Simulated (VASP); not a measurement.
Wanted: the native input for a VASP 6.6.1 run.

```yaml
Task: relaxation of cell and atoms
Functional: LDA
Potentials_or_basis: VASP PAW LDA potentials, release 64 (C)
Cutoff: 600 eV
k_mesh: 10 × 10 × 1
Occupations: methfessel-paxton, width 0.1 eV
Spin: no spin polarisation
Target_pressure: 5 GPa
Dipole_correction: no
Further_INCAR_settings: ALGO = Normal; EDIFF = 1e-07; IBRION = 2; EDIFFG = -0.05; NSW = 80; ISIF = 3
```

The structure of C lies in POSCAR:

```
C
1.0
    2.4562280000      0.0000000000      0.0000000000
   -1.2281140000      2.1271558455      0.0000000000
    0.0000000000      0.0000000000     24.1339600000
C
4
Direct
    0.0000000000      0.0000000000      0.5704690000
    0.0000000000      0.0000000000      0.4295310000
    0.3333330000      0.6666670000      0.4295250000
    0.6666670000      0.3333330000      0.5704750000
```

These files were run (other wordings do the same):

INCAR

```
SYSTEM = C
PREC = Accurate ; ENCUT = 600
EDIFF = 1E-7 ; ISMEAR = 1
SIGMA = 0.1 ; LREAL = .False.
LASPH = .True. ; NELM = 120
ALGO = Normal ; ISIF = 3
LWAVE = .False. ; LCHARG = .False.
IBRION = 2 ; NSW = 80
EDIFFG = -0.05 ; PSTRESS = 50.0
GGA_COMPAT = .False. ; NELMIN = 4
```

KPOINTS

```
regular mesh
0
Gamma
  10 10 1
  0 0 0
```

Potentials or basis: VASP PAW LDA potentials, release 64 (C).

Command:

```console
$ cat potpaw_LDA.64/C/POTCAR > POTCAR
$ mpirun -np 1 vasp_std > vasp.out
```

Results of the run:

| Quantity | Value |
| --- | --- |
| Relaxed volume | 8.25 Å³/atom |
| Relaxed cell | a = 2.436 Å, b = 2.436 Å, c = 6.416 Å, α = 90.00°, β = 90.00°, γ = 120.00° |
| Space group after relaxing (to 0.1 Å) | P6_3/mmc (No. 194) |
| Energy change on relaxing (the run minimises the enthalpy) | +16.5 meV/atom |
| Ionic steps | 57 |
| Largest force after relaxing | 0.028 eV/Å |

Caveat: the cell is relaxed towards a set pressure, so the run minimises the enthalpy, not the energy; the volume moved by over 15 % at a fixed basis, so the end points are rough; there is no dipole correction, which matters where the two faces differ; the relaxation moved the vacuum too, so the length across it says nothing of the material; the relaxation stopped at a loose force limit of 0.05 eV/Å, so its end isn't a converged minimum.

It took 19 min on 1 thread of Intel Xeon 8481C, on a shared host, peak memory 0.23 GiB.
